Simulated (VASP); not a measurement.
# LiMg8 in VASP: relaxation of the atoms with LDA

Aim: the relaxation of the atoms of LiMg8 with LDA.

Everything below comes from runs of VASP 6.6.1. Logs are shortened: lines on timing, memory, paths and dates and some standing lists are left out, and cuts for length are marked.

### 1 The cell of the first run

The cell holds a slab with vacuum, 9 atoms: a = 6.293 Å, b = 5.039 Å, c = 19.085 Å, α = 90.00°, β = 90.00°, γ = 90.00°.

### 2 Relaxation of the atoms, LDA

INCAR reads:

```
SYSTEM = LiMg8
PREC = Accurate
ENCUT = 650
EDIFF = 1E-7
ISMEAR = 0
SIGMA = 0.1
LREAL = .False.
LASPH = .True.
NELM = 120
ALGO = Normal
ISIF = 2
LWAVE = .False.
LCHARG = .False.
LDIPOL = .True.
IDIPOL = 3
DIPOL = 0.5 0.5 0.323
IBRION = 2
NSW = 36
EDIFFG = -0.025
GGA_COMPAT = .False.
NELMIN = 4
NELMDL = -8
```

KPOINTS reads:

```
Automatic mesh
0
Gamma
  4 5 1
  0 0 0
```

POSCAR reads:

```
LiMg8
1.0
    6.2932257366      0.0000000000      0.0000000000
    0.0000000000      5.0388886594      0.0000000000
    0.0000000000      0.0000000000     19.0846137325
Mg Li
8 1
Selective dynamics
Direct
    0.0000000000      0.7500000000      0.2095929242  F F F
    0.5000000000      0.7500000000      0.2095929242  F F F
    0.2500000000      0.2500000000      0.2571887995  F F F
    0.7500000000      0.2500000000      0.2571887995  F F F
    0.2500000000      0.7500000000      0.3565915112  F F F
    0.7500000000      0.7500000000      0.3565915112  F F F
    0.0000000000      0.2500000000      0.3974203428  F F F
    0.5000000000      0.2500000000      0.3974203428  F F F
    0.0000000000      0.7500000000      0.4630105661  F F T
```

Potentials or basis: VASP PAW LDA potentials, release 64 (Mg, Li_sv).

Launch:

```bash
$ cat potpaw_LDA.64/Mg/POTCAR potpaw_LDA.64/Li_sv/POTCAR > POTCAR
$ mpirun -np 1 vasp_std > vasp.out
```

OUTCAR:

```text
SYSTEM = LiMg8
   PREC = Accurate
   ENCUT = 650
   EDIFF = 1E-7
   ISMEAR = 0
   LREAL = .False.
   LASPH = .True.
   NELM = 120
   ISIF = 2
   IBRION = 2
   NSW = 36
   EDIFFG = -0.025
   NELMIN = 4
   NELMDL = -8

 ion  position               nearest neighbor table
   1  0.000  0.750  0.210-   3 3.11   4 3.11   3 3.11   4 3.11   2 3.15   2 3.15   6 3.22   5 3.22

   2  0.500  0.750  0.210-   3 3.11   4 3.11   3 3.11   4 3.11   1 3.15   1 3.15   6 3.22   5 3.22

   3  0.250  0.250  0.257-   7 3.10   8 3.10   1 3.11   2 3.11   1 3.11   2 3.11   4 3.15   4 3.15
                             5 3.15   5 3.15
   4  0.750  0.250  0.257-   7 3.10   8 3.10   1 3.11   2 3.11   1 3.11   2 3.11   3 3.15   3 3.15
                             6 3.15   6 3.15
   5  0.250  0.750  0.357-   9 2.57   8 3.07   7 3.07   7 3.07   8 3.07   6 3.15   6 3.15   3 3.15
                             3 3.15   2 3.22   1 3.22
   6  0.750  0.750  0.357-   9 2.57   8 3.07   7 3.07   7 3.07   8 3.07   5 3.15   5 3.15   4 3.15
                             4 3.15   2 3.22   1 3.22
   7  0.000  0.250  0.397-   9 2.81   9 2.81   5 3.07   5 3.07   6 3.07   6 3.07   3 3.10   4 3.10
                             8 3.15   8 3.15
   8  0.500  0.250  0.397-   5 3.07   6 3.07   5 3.07   6 3.07   3 3.10   4 3.10   7 3.15   7 3.15

   9  0.000  0.750  0.463-   5 2.57   6 2.57   7 2.81   7 2.81

  LATTYP: Found a simple orthorhombic cell.
 ALAT       =     5.0388886594
 B/A-ratio  =     1.2489312946
 C/A-ratio  =     3.7874648603

  Lattice vectors:

 A1 = (   0.0000000000,  -5.0388886594,   0.0000000000)
 A2 = (   6.2932257366,   0.0000000000,   0.0000000000)
 A3 = (   0.0000000000,   0.0000000000,  19.0846137325)

Analysis of symmetry for initial positions (statically):
=====================================================================
 Subroutine PRICEL returns:
 Original cell was already a primitive cell.

 Routine SETGRP: Setting up the symmetry group for a
 simple orthorhombic supercell.

 Subroutine GETGRP returns: Found  4 space group operations
 (whereof  2 operations were pure point group operations)
 out of a pool of  8 trial point group operations.

The static configuration has the point symmetry C_1h.
 The point group associated with its full space group is C_2v.

Analysis of symmetry for dynamics (positions and initial velocities):
=====================================================================
 Subroutine PRICEL returns:
 Original cell was already a primitive cell.

 Routine SETGRP: Setting up the symmetry group for a
 simple orthorhombic supercell.

 Subroutine GETGRP returns: Found  4 space group operations
 (whereof  2 operations were pure point group operations)
 out of a pool of  8 trial point group operations.

The dynamic configuration has the point symmetry C_1h.
 The point group associated with its full space group is C_2v.

Analysis of constrained symmetry for selective dynamics:
=====================================================================
 Subroutine PRICEL returns:
 Original cell was already a primitive cell.

 Routine SETGRP: Setting up the symmetry group for a
 simple orthorhombic supercell.

 Subroutine GETGRP returns: Found  4 space group operations
 (whereof  2 operations were pure point group operations)
 out of a pool of  8 trial point group operations.

The constrained configuration has the point symmetry C_1h.
 The point group associated with its full space group is C_2v.

 Subroutine INISYM returns: Found  4 space group operations
 (whereof  2 operations are pure point group operations),
 and found     1 'primitive' translations

----------------------------------------------------------------------------------------

                                     Primitive cell

  volume of cell :     605.1896

  direct lattice vectors                    reciprocal lattice vectors
     6.293225737  0.000000000  0.000000000     0.158901022  0.000000000  0.000000000
     0.000000000  5.038888659  0.000000000     0.000000000  0.198456459  0.000000000
     0.000000000  0.000000000 19.084613732     0.000000000  0.000000000  0.052398231

  length of vectors
[... 53 lines left out ...]
  0.000000  0.000000  0.000000      1.000000
  0.250000  0.000000  0.000000      2.000000
  0.500000  0.000000  0.000000      1.000000
  0.000000  0.200000  0.000000      2.000000
  0.250000  0.200000  0.000000      4.000000
  0.500000  0.200000  0.000000      2.000000
  0.000000  0.400000  0.000000      2.000000
  0.250000  0.400000  0.000000      4.000000
  0.500000  0.400000  0.000000      2.000000
   k-points           NKPTS =      9   k-points in BZ     NKDIM =      9   number of bands    NBANDS=     14
   number of dos      NEDOS =    301   number of ions     NIONS =      9
   total plane-waves  NPLWV = 362880
   dimension x,y,z NGX =    54 NGY =   42 NGZ =  160
   dimension x,y,z NGXF=   108 NGYF=   84 NGZF=  320
   ions per type =               8   1
   NGX,Y,Z   is equivalent  to a cutoff of  14.26, 13.86, 13.94 a.u.
   NGXF,Y,Z  is equivalent  to a cutoff of  28.53, 27.71, 27.88 a.u.
 SYSTEM =  LiMg8
   PREC   = accura    normal or accurate (medium, high low for compatibility)
   ISTART =      0    job   : 0-new  1-cont  2-samecut
   ICHARG =      2    charge: 1-file 2-atom 10-const
   ISPIN  =      1    spin polarized calculation?
   LNONCOLLINEAR =      F non collinear calculations
   LSORBIT =      F    spin-orbit coupling
   LASPH  =      T    aspherical Exc in radial PAW
   ENCUT  =  650.0 eV  47.77 Ry    6.91 a.u.  13.08 10.47 39.67*2*pi/ulx,y,z
   NELM   =    120;   NELMIN=  4; NELMDL= -8     # of ELM steps
   EDIFF  = 0.1E-06   stopping-criterion for ELM
   LREAL  =      F    real-space projection
   EDIFFG = -.3E-01   stopping-criterion for IOM
   NSW    =     36    number of steps for IOM
   IBRION =      2    ionic relax: 0-MD 1-quasi-New 2-CG
   NFREE  =      1    steps in history (QN), initial steepest desc. (CG)
   ISIF   =      2    stress and relaxation
   ISYM   =      2    0-nonsym 1-usesym 2-fastsym
   POTIM  = 0.5000    time-step for ionic-motion
   TEBEG  =    0.0;   TEEND  =   0.0 temperature during run
   PSTRESS=    0.0 pullay stress
   NELECT =      19.0000    total number of electrons
   NUPDOWN=      -1.0000    fix difference up-down
   EMIN   =  10.00;   EMAX   =-10.00  energy-range for DOS
   EFERMI =   0.00;   METHOD = LEGACY
   ISMEAR =     0;   SIGMA  =   0.10  broadening in eV -4-tet -1-fermi 0-gaus
   EFERMI_NEDOS =   21; number of points for ismear=-14 and -15
   IALGO  =     38    algorithm
   IMIX   =      4    mixing-type and parameters
     AMIX     =   0.40;   BMIX     =  1.00
     AMIX_MAG =   1.60;   BMIX_MAG =  1.00
  volume/ion in A,a.u.               =      67.24       453.78
  Fermi-wavevector in a.u.,A,eV,Ry     =   0.516451  0.975950  3.628964  0.266721
  Thomas-Fermi vector in A             =   1.532387
   LORBIT       =      0    0 simple, 1 ext, 2 COOP (PROOUT), +10 PAW based schemes
   GGA     = CA    functional components
   LHFCALC =     F    Hartree Fock is set to
   AEXX    =    0.0000 exact exchange contribution
   IVDW    =     0    specifies the selected vdW correction
   LEPSILON=     F    determine dielectric tensor
   LRPA    =     F    only Hartree local field effects (RPA)
 conjugate gradient relaxation of ions
 non-spin polarized calculation
 Gauss-broadening in eV      SIGMA  =   0.10
  energy-cutoff  :      650.00
  volume of cell :      605.19
 maximum number of plane-waves:     22822
 NGX is ok and might be reduce to    54

 dipolmoment           0.000000      0.000000      0.143902 electrons x Angstroem

--------------------------------------- Ionic step        1  -------------------------------------------

 number of electron      18.9999997 magnetization

 Free energy of the ion-electron system (eV)
  ---------------------------------------------------
  ext. energy  EPLUGINS =         0.00000000
  ---------------------------------------------------
  free energy    TOTEN  =       -13.51757735 eV

  energy without entropy =      -13.50923756  energy(sigma->0) =      -13.51340746

------------------------ aborting loop because EDIFF is reached ----------------------------------------

  FORCE on cell =-STRESS in cart. coord.  units (eV):
  Direction    XX          YY          ZZ          XY          YZ          ZX
  --------------------------------------------------------------------------------------
  -------------------------------------------------------------------------------------
  Total       -2.3970724     -2.4397549      1.7166465      0.0000000      0.0000000      0.0000000
  in kB       -6.3460031     -6.4590007      4.5446456      0.0000000      0.0000000      0.0000000
  external PRESSURE =      -2.7534528 kB  Pullay stress =       0.0000000 kB
[... 202 lines left out ...]
--------------------------------------- Ionic step        6  -------------------------------------------

 number of electron      18.9999995 magnetization

 dipolmoment           0.000000      0.000000     -0.194104 electrons x Angstroem

 Free energy of the ion-electron system (eV)
  ---------------------------------------------------
  ext. energy  EPLUGINS =         0.00000000
  ---------------------------------------------------
  free energy    TOTEN  =       -13.71844387 eV

  energy without entropy =      -13.70887505  energy(sigma->0) =      -13.71365946

 E-fermi :  -1.3718     XC(G=0):  -3.7730

 val. band max:       -1.4275760808   @ k =   0.5000   0.0000   0.0000
 cond. band min:      -1.2999625001   @ k =   0.5000   0.0000   0.0000
 fundamental gap:      0.1276135807
 Fermi energy:        -1.3718055373

 k-point     1 :       0.0000    0.0000    0.0000
  band No.  band energies     occupation
      1     -48.3643      2.00000
      2      -7.6236      2.00000
      3      -5.5381      2.00000
      4      -3.9762      2.00000
      5      -3.8690      2.00000
      6      -2.8497      2.00000
      7      -2.2208      2.00000
      8      -2.0743      2.00000
      9      -1.7391      2.00000
     10      -1.4765      1.86140
     11      -0.7623      0.00000
     12      -0.4120      0.00000
     13       0.4856      0.00000
     14       0.5321      0.00000
[... 124 lines left out ...]
      3      -5.7230      2.00000
      4      -4.6724      2.00000
      5      -4.6003      2.00000
      6      -3.7898      2.00000
      7      -3.5417      2.00000
      8      -2.7036      2.00000
      9      -2.4382      2.00000
     10      -1.2118      0.02363
     11      -0.9249      0.00000
     12      -0.2794      0.00000
     13       0.1517      0.00000
     14       0.7392      0.00000

------------------------ aborting loop because EDIFF is reached ----------------------------------------

 vacuum level on the upper side and lower side of the slab       (xc-potential included)        -0.569         0.456

  FORCE on cell =-STRESS in cart. coord.  units (eV):
  Direction    XX          YY          ZZ          XY          YZ          ZX
  --------------------------------------------------------------------------------------
  -------------------------------------------------------------------------------------
  Total       -2.8281373     -2.8861943     -0.6976722      0.0000000      0.0000000      0.0000000
  in kB       -7.4872032     -7.6409032     -1.8470156      0.0000000      0.0000000      0.0000000
  external PRESSURE =      -5.6583740 kB  Pullay stress =       0.0000000 kB
[... 24 lines left out ...]
  FREE ENERGIE OF THE ION-ELECTRON SYSTEM (eV)
  ---------------------------------------------------
  free  energy   TOTEN  =       -13.7184438675 eV

  energy  without entropy=      -13.7088750512  energy(sigma->0) =      -13.71365946

 reached required accuracy - stopping structural energy minimisation

 vacuum level on the upper side and lower side of the slab         1.302         2.403
```

Run time: 31 min. Hardware: 1 thread of AMD EPYC 7R43 (Zen 3), shared host; peak memory 0.63 GiB.

What came out:

- Free energy: -13.7184 eV
- Energy gained by relaxing: 22.3 meV/atom
- Ionic steps: 6
- Band gap on the k mesh: zero (an odd number of electrons rules out a gap without spin polarisation)

Step by step:
| step | energy change (eV) | largest force on free atoms (eV/Å) | pressure (GPa) |
| --- | --- | --- | --- |
| 1 | 0.0000 | 1.0722 | -0.28 |
| 2 | -0.0511 | 0.9061 | -0.32 |
| 3 | -0.1562 | 0.4618 | -0.44 |
| 4 | -0.1901 | 0.1956 | -0.62 |
| 5 | -0.2006 | 0.0294 | -0.57 |
| 6 | -0.2009 | 0.0003 | -0.57 |

Final structure:
```
Mg Li
1.0
     6.29323    0.00000    0.00000
     0.00000    5.03889    0.00000
     0.00000    0.00000   19.08461
Mg Li
8 1
Direct
  0.00000 0.75000 0.20959
  0.50000 0.75000 0.20959
  0.25000 0.25000 0.25719
  0.75000 0.25000 0.25719
  0.25000 0.75000 0.35659
  0.75000 0.75000 0.35659
  0.00000 0.25000 0.39742
  0.50000 0.25000 0.39742
  0.00000 0.75000 0.48447
```

The gap in the log of VASP goes by the Fermi energy; the results here count the filled bands.